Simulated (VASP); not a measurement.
Zn: single point with PBE

Zn:

```
CELL_PARAMETERS angstrom
2.63563 0.00000 0.00000
-1.31781 2.28252 0.00000
0.00000 0.00000 5.09254
ATOMIC_POSITIONS crystal
Zn 0.33333 0.66667 0.25000
Zn 0.66667 0.33333 0.75000
```

| Quantity | Value |
| --- | --- |
| Program | VASP 6.6.1 |
| Task | single point |
| Functional | PBE |
| Potentials or basis | VASP PAW PBE potentials, release 64 (Zn) |
| Cutoff | 500 eV |
| k mesh | 18 × 18 × 10 |
| Occupations | fermi-dirac, width 0.08 eV |
| Spin | no spin polarisation |

```
Pressure               : 0.3 GPa
Band gap on the k mesh : zero (bands 12 and 13 overlap by 5.25 eV)
```

Stress tensor (GPa, compression positive):
```
0.43 0.00 0.00
0.00 0.43 0.00
0.00 0.00 0.14
```

Levels at points of the mesh, in eV from the Fermi level:
| k point | band 8 | band 9 | band 10 | band 11 | band 12 | band 13 | band 14 | band 15 | band 16 | band 17 |
| --- | --- | --- | --- | --- | --- | --- | --- | --- | --- | --- |
| (0.00, 0.00, 0.00) | -7.23 | -7.23 | -7.07 | -7.07 | -3.73 | -3.45 | 12.29 | 16.11 | 18.20 | 18.20 |
| (0.50, 0.00, 0.00) | -7.10 | -6.85 | -6.84 | -2.65 | -1.93 | 2.40 | 3.60 | 3.88 | 5.68 | 10.70 |
| (0.00, 0.00, 0.50) | -7.60 | -7.14 | -7.14 | -7.14 | -7.14 | 3.87 | 3.87 | 19.40 | 19.40 | 19.40 |
| (0.50, 0.00, 0.50) | -7.11 | -6.84 | -6.84 | -1.75 | -1.75 | 0.29 | 0.29 | 9.63 | 9.63 | 12.38 |

It took 66 s on 1 thread of Intel Xeon 8481C, on a shared host, peak memory 0.22 GiB.
